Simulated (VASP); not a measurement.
SiB, 2 atoms in the cell. Symmetry: P4/mmm, No. 123, tetragonal system. The conventional cell has a = 2.430 Å, b = 2.430 Å, c = 4.082 Å, α = 90.00°, β = 90.00°, γ = 90.00°. Si (site symmetry 4/mmm) has 2 B at 2.04 Å and 4 Si at 2.43 Å within 2.7 Å. B (site symmetry 4/mmm) has 2 Si at 2.04 Å and 4 B at 2.43 Å within 2.7 Å. The cell was generated, and may not be a known phase.

* Program: VASP 6.6.1
* Task: single point
* Functional: PBE
* Potentials or basis: VASP PAW PBE potentials, release 64 (Si, B)
* Cutoff: 500 eV
* k mesh: 7 × 7 × 6
* Occupations: gaussian, width 0.2 eV
* Spin: no spin polarisation
* Dipole correction: no
* Further INCAR settings: ALGO = Normal; EDIFF = 1e-06; NBANDS = 10

Potentials or basis: VASP PAW PBE potentials, release 64 (Si, B).

Command:

```sh
$ cat potpaw_PBE.64/Si/POTCAR potpaw_PBE.64/B/POTCAR > POTCAR
$ mpirun -np 1 vasp_std > vasp.out
```

Hardware: 1 thread of Intel Xeon 8259CL, on a shared host.

Problem. Estimate the wall time of this run.

Solution. Wall time 11 s on 1 thread of Intel Xeon 8259CL, with other jobs on the host, peak memory 0.12 GiB. Counts: scf iterations 10, k points 40.
